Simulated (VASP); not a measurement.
# Ti2C (R-3m) in VASP: notebook

Runs on Ti2C. Level: PBEsol. Tasks: single point.

Program: VASP 6.6.1. These are calculated values, not measurements. Logs are shortened: lines on timing, memory, paths and dates and some standing lists are left out, and cuts for length are marked.

## (1) The cell of the first run

The structure is trigonal, space group R-3m (No. 166). The conventional cell has a = 3.000 Å, b = 3.000 Å, c = 13.937 Å, α = 90.00°, β = 90.00°, γ = 120.00°. Ti (site symmetry 3m) has 3 C at 2.07 Å within 2.7 Å. C (site symmetry -3m) has 6 Ti at 2.07 Å within 2.7 Å.

## (2) Single point, PBEsol (12.07 Å³/atom)

The input, INCAR:

```
SYSTEM = Ti2C
ALGO = Normal ; EDIFF = 1E-6
ENCUT = 520 ; GGA = PS
ISIF = 2 ; ISMEAR = 0
LASPH = .TRUE. ; LCHARG = .FALSE.
LREAL = .FALSE. ; LWAVE = .FALSE.
NBANDS = 21 ; NELM = 60
PREC = Accurate ; SIGMA = 0.1
```

The input, KPOINTS:

```
k-points
0
G
  18 18 18
  0 0 0
```

The input, POSCAR:

```
Ti2C
1.0
    1.5000293030      0.8660423219      4.6455289639
   -1.5000293030      0.8660423219      4.6455289639
    0.0000000000     -1.7320846437      4.6455289640
Ti C
2 1
Direct
    0.2481479498      0.2481479498      0.2481479498
    0.7518520502      0.7518520502      0.7518520502
    0.5000000000      0.5000000000      0.5000000000
```

Potentials or basis: VASP PAW PBE potentials, release 64 (Ti_sv, C).

Launch:

```console
cat potpaw_PBE.64/Ti_sv/POTCAR potpaw_PBE.64/C/POTCAR > POTCAR
mpirun -np 1 vasp_std > vasp.out
```

OUTCAR:

```text
SYSTEM = Ti2C
   EDIFF = 1E-6
   ENCUT = 520
   GGA = PS
   ISIF = 2
   ISMEAR = 0
   LASPH = .TRUE.
   LREAL = .FALSE.
   NELM = 60
   PREC = Accurate

 ion  position               nearest neighbor table
   1  0.248  0.248  0.248-   3 2.07   3 2.07   3 2.07   2 2.86   2 2.86   2 2.86
   2  0.752  0.752  0.752-   3 2.07   3 2.07   3 2.07   1 2.86   1 2.86   1 2.86
   3  0.500  0.500  0.500-   1 2.07   1 2.07   2 2.07   2 2.07   1 2.07   2 2.07

  LATTYP: Found a trigonal (rhomboedric) cell.
 ALAT       =     4.9579286570
 COS(alpha) =     0.8169250452

  Lattice vectors:

 A1 = (   1.5000293030,   0.8660423219,   4.6455289639)
 A2 = (  -1.5000293030,   0.8660423219,   4.6455289639)
 A3 = (   0.0000000000,  -1.7320846437,   4.6455289640)

Analysis of symmetry for initial positions (statically):
=====================================================================
 Subroutine PRICEL returns:
 Original cell was already a primitive cell.

 Routine SETGRP: Setting up the symmetry group for a
 trigonal (rhombohedral) supercell.

 Subroutine GETGRP returns: Found 12 space group operations
 (whereof 12 operations were pure point group operations)
 out of a pool of 12 trial point group operations.

The static configuration has the point symmetry D_3d.

Analysis of symmetry for dynamics (positions and initial velocities):
=====================================================================
 Subroutine PRICEL returns:
 Original cell was already a primitive cell.

 Routine SETGRP: Setting up the symmetry group for a
 trigonal (rhombohedral) supercell.

 Subroutine GETGRP returns: Found 12 space group operations
 (whereof 12 operations were pure point group operations)
 out of a pool of 12 trial point group operations.

The dynamic configuration has the point symmetry D_3d.

 Subroutine INISYM returns: Found 12 space group operations
 (whereof 12 operations are pure point group operations),
 and found     1 'primitive' translations

----------------------------------------------------------------------------------------

                                     Primitive cell

  volume of cell :      36.2097

  direct lattice vectors                    reciprocal lattice vectors
     1.500029303  0.866042322  4.645528964     0.333326822  0.192446330  0.071753580
    -1.500029303  0.866042322  4.645528964    -0.333326822  0.192446330  0.071753580
     0.000000000 -1.732084644  4.645528964     0.000000000 -0.384892660  0.071753580

  length of vectors
     4.957928657  4.957928657  4.957928657     0.391523864  0.391523864  0.391523864

  position of ions in fractional coordinates (direct lattice)
     0.248147950  0.248147950  0.248147950
     0.751852050  0.751852050  0.751852050
     0.500000000  0.500000000  0.500000000

  ion indices of the primitive-cell ions
   primitive index   ion index
                 1           1
                 2           2
                 3           3

----------------------------------------------------------------------------------------

 KPOINTS: k-points

Automatic generation of k-mesh.
 Grid dimensions read from file:
 generate k-points for:   18   18   18

 Generating k-lattice:

  Cartesian coordinates                     Fractional coordinates (reciprocal lattice)
     0.018518157  0.010691463  0.003986310     0.055555556  0.000000000  0.000000000
    -0.018518157  0.010691463  0.003986310     0.000000000  0.055555556  0.000000000
     0.000000000 -0.021382926  0.003986310     0.000000000  0.000000000  0.055555556

  Length of vectors
     0.021751326  0.021751326  0.021751326

  Shift w.r.t. Gamma in fractional coordinates (k-lattice)
     0.000000000  0.000000000  0.000000000

 Subroutine IBZKPT returns following result:
 ===========================================

 Found    580 irreducible k-points:

 Following reciprocal coordinates:
            Coordinates               Weight
  0.000000  0.000000  0.000000      1.000000
  0.055556  0.000000  0.000000      6.000000
  0.111111  0.000000  0.000000      6.000000
  0.166667  0.000000 -0.000000      6.000000
  0.222222  0.000000 -0.000000      6.000000
  0.277778 -0.000000  0.000000      6.000000
[... 16 lines left out ...]
 -0.277778  0.055556  0.000000     12.000000
 -0.222222  0.055556  0.000000     12.000000
 [... further k-points ...]
   k-points           NKPTS =    580   k-points in BZ     NKDIM =    580   number of bands    NBANDS=     21
   number of dos      NEDOS =    301   number of ions     NIONS =      3
   total plane-waves  NPLWV =  64000
   dimension x,y,z NGX =    40 NGY =   40 NGZ =   40
   dimension x,y,z NGXF=    80 NGYF=   80 NGZF=   80
   ions per type =               2   1
   NGX,Y,Z   is equivalent  to a cutoff of  13.41, 13.41, 13.41 a.u.
   NGXF,Y,Z  is equivalent  to a cutoff of  26.83, 26.83, 26.83 a.u.
 SYSTEM =  Ti2C
   PREC   = accura    normal or accurate (medium, high low for compatibility)
   ISTART =      0    job   : 0-new  1-cont  2-samecut
   ICHARG =      2    charge: 1-file 2-atom 10-const
   ISPIN  =      1    spin polarized calculation?
   LNONCOLLINEAR =      F non collinear calculations
   LSORBIT =      F    spin-orbit coupling
   LASPH  =      T    aspherical Exc in radial PAW
   ENCUT  =  520.0 eV  38.22 Ry    6.18 a.u.   9.22  9.22  9.22*2*pi/ulx,y,z
   NELM   =     60;   NELMIN=  2; NELMDL= -5     # of ELM steps
   EDIFF  = 0.1E-05   stopping-criterion for ELM
   LREAL  =      F    real-space projection
   EDIFFG = 0.1E-04   stopping-criterion for IOM
   NSW    =      0    number of steps for IOM
   IBRION =     -1    ionic relax: 0-MD 1-quasi-New 2-CG
   NFREE  =      0    steps in history (QN), initial steepest desc. (CG)
   ISIF   =      2    stress and relaxation
   ISYM   =      2    0-nonsym 1-usesym 2-fastsym
   POTIM  = 0.5000    time-step for ionic-motion
   TEBEG  =    0.0;   TEEND  =   0.0 temperature during run
   PSTRESS=    0.0 pullay stress
   NELECT =      28.0000    total number of electrons
   NUPDOWN=      -1.0000    fix difference up-down
   EMIN   =  10.00;   EMAX   =-10.00  energy-range for DOS
   EFERMI =   0.00;   METHOD = LEGACY
   ISMEAR =     0;   SIGMA  =   0.10  broadening in eV -4-tet -1-fermi 0-gaus
   EFERMI_NEDOS =   21; number of points for ismear=-14 and -15
   IALGO  =     38    algorithm
   IMIX   =      4    mixing-type and parameters
     AMIX     =   0.40;   BMIX     =  1.00
     AMIX_MAG =   1.60;   BMIX_MAG =  1.00
  volume/ion in A,a.u.               =      12.07        81.45
  Fermi-wavevector in a.u.,A,eV,Ry     =   1.502631  2.839561 30.720603  2.257901
  Thomas-Fermi vector in A             =   2.613847
   LORBIT       =      0    0 simple, 1 ext, 2 COOP (PROOUT), +10 PAW based schemes
   GGA     = PS    functional components
   LHFCALC =     F    Hartree Fock is set to
   AEXX    =    0.0000 exact exchange contribution
   IVDW    =     0    specifies the selected vdW correction
   LEPSILON=     F    determine dielectric tensor
   LRPA    =     F    only Hartree local field effects (RPA)
 non-spin polarized calculation
 Gauss-broadening in eV      SIGMA  =   0.10
  energy-cutoff  :      520.00
  volume of cell :       36.21
 maximum number of plane-waves:      1001
 NGX is ok and might be reduce to    40

 number of electron      28.0000002 magnetization

 Free energy of the ion-electron system (eV)
  ---------------------------------------------------
  ext. energy  EPLUGINS =         0.00000000
  ---------------------------------------------------
  free energy    TOTEN  =       -28.35957043 eV

  energy without entropy =      -28.35166585  energy(sigma->0) =      -28.35561814

 E-fermi :   9.2108     XC(G=0): -12.4346

 val. band max:        9.1995610356   @ k =   0.3889   0.1667   0.0000
 cond. band min:       9.2108328751   @ k =  -0.1111  -0.3333   0.0556
 fundamental gap:      0.0112718395
 Fermi energy:         9.2108039388

 k-point     1 :       0.0000    0.0000    0.0000
  band No.  band energies     occupation
      1     -47.0917      2.00000
      2     -46.9491      2.00000
      3     -23.8686      2.00000
      4     -23.2092      2.00000
      5     -23.2092      2.00000
      6     -23.1139      2.00000
[... 13 lines left out ...]
     20      12.5703      0.00000
     21      13.5755      0.00000

 k-point     2 :       0.0556    0.0000    0.0000
  band No.  band energies     occupation
      1     -47.0887      2.00000
      2     -46.9483      2.00000
      3     -23.8611      2.00000
      4     -23.2223      2.00000
      5     -23.2119      2.00000
      6     -23.1251      2.00000
[... 13 lines left out ...]
     20      12.5879      0.00000
     21      13.6538      0.00000

 k-point     3 :       0.1111    0.0000    0.0000
  band No.  band energies     occupation
      1     -47.0802      2.00000
      2     -46.9461      2.00000
      3     -23.8389      2.00000
      4     -23.2598      2.00000
      5     -23.2196      2.00000
      6     -23.1670      2.00000
[... 13 lines left out ...]
     20      12.6485      0.00000
     21      13.8425      0.00000

 k-point     4 :       0.1667    0.0000   -0.0000
  band No.  band energies     occupation
      1     -47.0667      2.00000
      2     -46.9430      2.00000
      3     -23.8036      2.00000
      4     -23.3171      2.00000
      5     -23.2313      2.00000
      6     -23.2303      2.00000
[... 13 lines left out ...]
     20      12.7491      0.00000
     21      14.1161      0.00000

 k-point     5 :       0.2222    0.0000   -0.0000
  band No.  band energies     occupation
      1     -47.0495      2.00000
      2     -46.9399      2.00000
      3     -23.7574      2.00000
      4     -23.3870      2.00000
      5     -23.3064      2.00000
      6     -23.2455      2.00000
[... 13 lines left out ...]
     20      12.8267      0.00000
     21      14.5325      0.00000

 k-point     6 :       0.2778   -0.0000    0.0000
  band No.  band energies     occupation
      1     -47.0299      2.00000
      2     -46.9377      2.00000
      3     -23.7040      2.00000
      4     -23.4607      2.00000
      5     -23.3845      2.00000
      6     -23.2602      2.00000
[... 13 lines left out ...]
     20      12.8361      0.00000
     21      15.0213      0.00000

 k-point     7 :       0.3333    0.0000   -0.0000
  band No.  band energies     occupation
      1     -47.0096      2.00000
      2     -46.9375      2.00000
      3     -23.6504      2.00000
      4     -23.5275      2.00000
      5     -23.4528      2.00000
      6     -23.2737      2.00000
[... 13 lines left out ...]
     20      12.8199      0.00000
     21      14.7756      0.00000
[... 291 lines left out ...]
      1     -46.9675      2.00000
      2     -46.9481      2.00000
      3     -23.6445      2.00000
      4     -23.5929      2.00000
      5     -23.4538      2.00000
      6     -23.3733      2.00000
[... 13 lines left out ...]
     20      13.2064      0.00000
     21      13.5002      0.00000

 k-point    21 :      -0.3889    0.0556    0.0000
  band No.  band energies     occupation
      1     -46.9822      2.00000
      2     -46.9407      2.00000
      3     -23.6239      2.00000
      4     -23.5851      2.00000
      5     -23.4902      2.00000
      6     -23.3278      2.00000
[... 13 lines left out ...]
     20      13.0353      0.00000
     21      13.9935      0.00000

 k-point    22 :      -0.3333    0.0556    0.0000
  band No.  band energies     occupation
      1     -47.0003      2.00000
      2     -46.9365      2.00000
      3     -23.6324      2.00000
      4     -23.5553      2.00000
      5     -23.4800      2.00000
      6     -23.2960      2.00000
[... 13 lines left out ...]
     20      12.9301      0.00000
     21      14.5242      0.00000

 k-point    23 :      -0.2778    0.0556    0.0000
  band No.  band energies     occupation
      1     -47.0199      2.00000
      2     -46.9355      2.00000
      3     -23.6807      2.00000
      4     -23.4938      2.00000
      5     -23.4274      2.00000
      6     -23.2783      2.00000
[... 13 lines left out ...]
     20      12.9254      0.00000
     21      14.8833      0.00000

 k-point    24 :      -0.2222    0.0556    0.0000
  band No.  band energies     occupation
      1     -47.0395      2.00000
      2     -46.9370      2.00000
      3     -23.7340      2.00000
      4     -23.4220      2.00000
      5     -23.3572      2.00000
      6     -23.2612      2.00000
[... 13 lines left out ...]
     20      12.9336      0.00000
     21      14.6219      0.00000

 [... further k-points ...]

------------------------ aborting loop because EDIFF is reached ----------------------------------------

  FORCE on cell =-STRESS in cart. coord.  units (eV):
  Direction    XX          YY          ZZ          XY          YZ          ZX
  --------------------------------------------------------------------------------------
  -------------------------------------------------------------------------------------
  Total        2.3284393      2.3284393      2.2934368      0.0000000     -0.0000000      0.0000000
  in kB      103.0268025    103.0268025    101.4780426      0.0000000     -0.0000000      0.0000000
  external PRESSURE =     102.5105492 kB  Pullay stress =       0.0000000 kB

 VOLUME and BASIS-vectors are now :
 -----------------------------------------------------------------------------
  energy-cutoff  :      520.00
  volume of cell :       36.21
      direct lattice vectors                 reciprocal lattice vectors
     1.500029303  0.866042322  4.645528964     0.333326822  0.192446330  0.071753580
    -1.500029303  0.866042322  4.645528964    -0.333326822  0.192446330  0.071753580
     0.000000000 -1.732084644  4.645528964     0.000000000 -0.384892660  0.071753580

 POSITION                                       TOTAL-FORCE (eV/Angst)
 -----------------------------------------------------------------------------------
      0.00000      0.00000      3.45834         0.000000      0.000000      0.024805
      0.00000      0.00000     10.47825         0.000000     -0.000000     -0.024805
      0.00000      0.00000      6.96829         0.000000      0.000000      0.000000
 -----------------------------------------------------------------------------------
    total drift:                               -0.000000      0.000000     -0.000000

  FREE ENERGIE OF THE ION-ELECTRON SYSTEM (eV)
  ---------------------------------------------------
  free  energy   TOTEN  =       -28.3595704263 eV

  energy  without entropy=      -28.3516658488  energy(sigma->0) =      -28.35561814
```

Wall time 22 min (1 thread of Intel Xeon 8259CL, shared host); peak memory 0.52 GiB.

What came out:

| Item | Value |
| --- | --- |
| Free energy | -28.3596 eV |
| Pressure | 10.3 GPa |
| Largest force | 0.025 eV/Å |
| Band gap on the k mesh | zero (bands 14 and 15 overlap by 1.10 eV) |

Forces on the atoms (eV/Å):
```
Ti   0.000  0.000  0.025
Ti   0.000  0.000 -0.025
C    0.000  0.000  0.000
```

Stress tensor (GPa, compression positive):
```
10.30  0.00  0.00
 0.00 10.30  0.00
 0.00  0.00 10.15
```

Caveat: the cell stands under pressure; the PAW data sets were made with another functional, which shifts forces and pressure a little.

## (3) Single point, PBEsol (12.46 Å³/atom)

This run uses another cell than the first one, of 12.46 Å³/atom.

The input, INCAR:

```
ALGO = Normal
EDIFF = 1E-7
ENCUT = 520
GGA = PS
ISIF = 2
ISMEAR = 0
LASPH = True
LCHARG = False
LREAL = False
LWAVE = False
NBANDS = 21
NELM = 80
PREC = Accurate
SIGMA = 0.1
```

The input, KPOINTS:

```
k-points
0
Gamma
  18 18 18
```

The input, POSCAR:

```
Ti2C
1.0
    1.5136234983      0.8738909342      4.7080689698
   -1.5136234983      0.8738909342      4.7080689698
    0.0000000000     -1.7477818683      4.7080689698
Ti C
2 1
Direct
    0.2470045570      0.2470045570      0.2470045570
    0.7529954430      0.7529954430      0.7529954430
    0.5000000000      0.5000000000      0.5000000000
```

Potentials or basis: VASP PAW PBE potentials, release 64 (Ti_sv, C).

Launch:

```console
cat potpaw_PBE.64/Ti_sv/POTCAR potpaw_PBE.64/C/POTCAR > POTCAR
mpirun -np 1 vasp_std > vasp.out
```

It took 27 min on 1 thread of Intel Xeon 8259CL, shared host; peak memory 0.53 GiB.

It converged, with:

- Free energy: -28.4127 eV
- Pressure: 4.8 GPa
- Largest force: 0.027 eV/Å
- Band gap on the k mesh: zero (bands 14 and 15 overlap by 1.10 eV)

Forces on the atoms (eV/Å):
```
Ti   0.000  0.000  0.027
Ti   0.000  0.000 -0.027
C    0.000  0.000  0.000
```

Levels at points of the mesh, in eV from the Fermi level:
| k point | band 10 | band 11 | band 12 | band 13 | band 14 | band 15 | band 16 | band 17 | band 18 | band 19 |
| --- | --- | --- | --- | --- | --- | --- | --- | --- | --- | --- |
| (0.00, 0.00, 0.00) | -5.01 | -2.58 | -2.58 | -1.94 | 0.51 | 0.51 | 1.05 | 2.08 | 2.08 | 3.22 |
| (0.50, 0.00, 0.00) | -4.78 | -3.13 | -2.44 | -1.35 | -1.04 | 0.19 | 1.88 | 2.78 | 3.11 | 3.33 |
| (0.50, 0.50, 0.00) | -5.20 | -2.93 | -2.65 | -1.80 | -0.92 | 1.00 | 2.67 | 3.09 | 3.34 | 3.66 |
| (0.50, 0.50, 0.50) | -5.82 | -2.39 | -2.39 | -0.76 | 0.02 | 0.91 | 0.91 | 1.91 | 1.91 | 2.14 |

Caveat: the cell stands under pressure; the PAW data sets were made with another functional, which shifts forces and pressure a little.

[end of part 1 of 2]
